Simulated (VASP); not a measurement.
In4Ru:

```xyz
10
Lattice="6.2600 0.0000 0.0000 0.0000 6.2600 0.0000 0.0000 0.0000 5.6100" Properties=species:S:1:pos:R:3 pbc="T T T"
In    5.1645    2.0345    1.4306
In    1.0955    4.2255    1.4306
In    4.2255    1.0955    4.1795
In    5.1645    4.2255    4.1795
In    2.0345    1.0955    1.4306
In    4.2255    5.1645    1.4306
In    1.0955    2.0345    4.1795
In    2.0345    5.1645    4.1795
Ru    3.1300    3.1300    0.0000
Ru    0.0000    0.0000    0.0000
```

* Program: VASP 6.6.1
* Task: relaxation of cell and atoms
* Functional: PBE
* Potentials or basis: VASP PAW PBE potentials, release 64 (In_d, Ru_pv)
* Cutoff: 600 eV
* k mesh: 3 × 3 × 3
* Occupations: gaussian, width 0.2 eV
* Spin: no spin polarisation

At the start: pressure 6.2 GPa; volume 21.98 Å³/atom.

Where does the relaxation end?

Over 19 steps the energy falls by 88.0 meV/atom and the volume is 25.20 Å³/atom (+14.6 %); space group P4/nbm (No. 125, to 0.1 Å) before and after.

Step by step:
| step | energy change (eV) | largest force (eV/Å) | pressure (GPa) | volume (Å³) |
| --- | --- | --- | --- | --- |
| 1 | 0.0000 | 0.3462 | 6.18 | 219.84 |
| 2 | -0.2358 | 0.4131 | -2.70 | 247.92 |
| 3 | -0.3292 | 0.3123 | -0.11 | 237.41 |
| 4 | -0.3639 | 0.2758 | -0.12 | 237.96 |
| 5 | -0.4449 | 0.2022 | -0.10 | 239.59 |
| 6 | -0.5403 | 0.1932 | 0.16 | 242.83 |
| 7 | -0.5612 | 0.4484 | 0.88 | 249.18 |
| 8 | -0.5798 | 0.3201 | 0.66 | 246.48 |
| 9 | -0.6213 | 0.2439 | 0.09 | 249.92 |
| 10 | -0.6375 | 0.1780 | -2.51 | 260.44 |
| 11 | -0.6511 | 0.1681 | -1.78 | 256.57 |
| 12 | -0.6743 | 0.1611 | -1.78 | 256.68 |
| 13 | -0.7316 | 0.1499 | -1.81 | 256.99 |
| 14 | -0.7710 | 0.2808 | -1.72 | 257.55 |
| 15 | -0.8267 | 0.1969 | -0.44 | 252.62 |
| 16 | -0.8379 | 0.1313 | 0.60 | 249.06 |
| 17 | -0.8613 | 0.0857 | 0.51 | 249.44 |
| 18 | -0.8762 | 0.0612 | 0.44 | 250.01 |
| 19 | -0.8803 | 0.0640 | 0.08 | 251.96 |

Final structure:
```
In Ru
1.0
     6.45178    0.00000    0.00000
     0.00000    6.45178    0.00000
     0.00000    0.00000    6.05298
In Ru
8 2
Direct
  0.76775 0.26775 0.25401
  0.23225 0.73225 0.25401
  0.73225 0.23225 0.74599
  0.76775 0.73225 0.74599
  0.26775 0.23225 0.25401
  0.73225 0.76775 0.25401
  0.23225 0.26775 0.74599
  0.26775 0.76775 0.74599
  0.50000 0.50000 0.00000
  0.00000 0.00000 0.00000
```

Caveat: the k points lie up to 0.35 Å⁻¹ apart in the final cell, too coarse for converged energies and pressures of a metal; the relaxation stopped at a loose force limit of 0.08 eV/Å, so its end isn't a converged minimum.

The PBE cell relaxation behind this (10 atoms in its input) took 29 min on one MPI rank of Intel Xeon 6975P-C (Granite Rapids). The command was `mpirun -np 1 vasp_std > vasp.out`. The host was shared, so the time is rough.
